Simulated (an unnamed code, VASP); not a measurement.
# OsRh: VASP beside the unnamed code

```
Os Rh
1.0
     1.35387    0.78166    4.45285
    -1.35387    0.78166    4.45285
     0.00000   -1.56332    4.45285
Os Rh
1 1
Direct
  0.00000 0.00000 0.00000
  0.50000 0.50000 0.50000
```

Alike in both runs: functional PBE; k mesh 24 × 24 × 24; occupations gaussian, width 0.1 eV; no spin polarisation.

The unnamed code relaxed the structure, and its values are those at the end. VASP's run is a single point on that final structure, the one shown.

```csv
,VASP,unnamed code
version,VASP 6.6.1,unnamed code
potentials or method,"VASP PAW PBE potentials, release 64 (Os, Rh_pv)","scalar-relativistic, plane waves, PAW"
plane-wave cutoff (eV),520,420
valence electrons in the cell,23,33
```

|  | VASP | unnamed code | unnamed code less VASP |
| --- | --- | --- | --- |
| gap on the k mesh at the Fermi level (eV) | none | none | - |
| pressure (GPa) | 0.0 | 0.0 | -0.01 |

A gap of «none» marks a metal or a gap that the smearing closes. VASP's potentials hold 23 valence electrons a cell and the unnamed code's 33, so a difference there can come from the potentials and not from the codes.

Neither program's run includes spin-orbit coupling.

Run times:

|  | VASP | unnamed code |
| --- | --- | --- |
| wall time | not given | 115 s |
| run on | 1 core | 1 thread |
| processor | Intel Xeon Platinum 8559C (Emerald Rapids) | Intel Xeon 6975P-C (Granite Rapids) |
| launch command | `mpirun -np 1 vasp_std > vasp.out` | `dft run input.yaml --threads 1 --pin off --max-ram 2560MiB --backend cpu --events-out ev --progress --plain --runs-dir out` |

Each run was timed once on a shared host, so it is rough. The unnamed code's time covers its whole relaxation, of 6 steps. The unnamed code was a development build. These times show the scale of the cost.
